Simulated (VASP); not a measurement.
Crystal: CsCl.

```xyz
2
Lattice="0.0000 3.3631 3.5021 3.5021 0.0000 3.5021 3.5021 3.3631 0.0000" Properties=species:S:1:pos:R:3 pbc="T T T"
Cs    0.0000    0.0000    0.0000
Cl    3.5021    3.3631    3.5021
```

This cell differs from its parent crystal: uniaxial y strain -4.0%.

Base run:

| Property | Result |
| --- | --- |
| Program | VASP 6.6.1 |
| Functional | r2SCAN |
| Potentials or basis | VASP PAW PBE potentials, release 64 (Cs_sv, Cl) |
| Cutoff | 550 eV |
| k mesh | 6 × 6 × 6 |
| Occupations | gaussian, width 0.01 eV |
| Spin | no spin polarisation |

Its results: band gap on the k mesh 5.46 eV (least direct gap 5.54 eV); pressure 0.8 GPa.

Q: The run is repeated on the same cell with these changes: functional from r2SCAN to PBE; cutoff from 550 eV to 500 eV; k mesh from 6 × 6 × 6 to 4 × 4 × 4. What comes out?

A: Band gap on the k mesh 4.92 eV (least direct gap 4.98 eV); pressure 1.1 GPa.

Several settings changed at once.

Caveats: spin-orbit coupling is left out, which moves the levels of the heavy elements; the PAW data sets were made with another functional, which shifts forces and pressure a little (at least some runs).

A k mesh can miss the band edges.

Wall times with 2 atoms in the input: PBE single point, 16 s; r2SCAN single point, 2.4 min. They ran on one MPI rank of Intel Xeon Platinum 8259CL (Skylake/Cascade Lake). Launch command: `mpirun -np 1 vasp_std > vasp.out`. The times give a sense of scale, and aren't a controlled comparison. The hosts were shared, so the times are rough.
